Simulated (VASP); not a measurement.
Here is a VASP 6.6.1 calculation.

File INCAR:

```
SYSTEM = Zn2S
  PREC = Accurate
  ENCUT = 500
  EDIFF = 1E-6
  ISMEAR = 0
  SIGMA = 0.2
  LREAL = .FALSE.
  LASPH = .TRUE.
  NELM = 120
  ALGO = Normal
  ISIF = 2
  LWAVE = .FALSE.
  LCHARG = .TRUE.
  GGA = PE
  LELF = .TRUE.
  LVHAR = .TRUE.
  NBANDS = 39
  GGA_COMPAT = .FALSE.
```

The input KPOINTS:

```
Automatic mesh
0
G
  5 5 2
  0 0 0
```

The input POSCAR:

```
Zn2S
1.0
    3.5106172402      0.0000000000      0.0000000000
    0.0000000000      3.5106172402      0.0000000000
    0.0000000000      0.0000000000      8.5696767382
Zn S
4 2
Direct
    0.5000000000      0.0000000000      0.6531908008
    0.0000000000      0.5000000000      0.3468091992
    0.0000000000      0.5000000000      0.9541492378
    0.5000000000      0.0000000000      0.0458507622
    0.0000000000      0.5000000000      0.6694343057
    0.5000000000      0.0000000000      0.3305656943
```

Potentials or basis: VASP PAW PBE potentials, release 64 (Zn, S).

Command:

```console
$ cat potpaw_PBE.64/Zn/POTCAR potpaw_PBE.64/S/POTCAR > POTCAR
$ mpirun -np 1 vasp_std > vasp.out
```

(1) Estimate the band gap on the k mesh.

(2) Predict the pressure.

(3) What does it give for the largest force?

Results:

(1) zero (bands 30 and 31 overlap by 1.71 eV).

(2) 0.0 GPa.

(3) 0.024 eV/Å.

Caveat: the k points lie up to 0.37 Å⁻¹ apart, too coarse for converged energies and pressures of a metal.

Timing: the PBE single point behind this (6 atoms in its input) took 54 s on one MPI rank of Intel Xeon 8259CL. The host was shared with other jobs, which can slow a run.
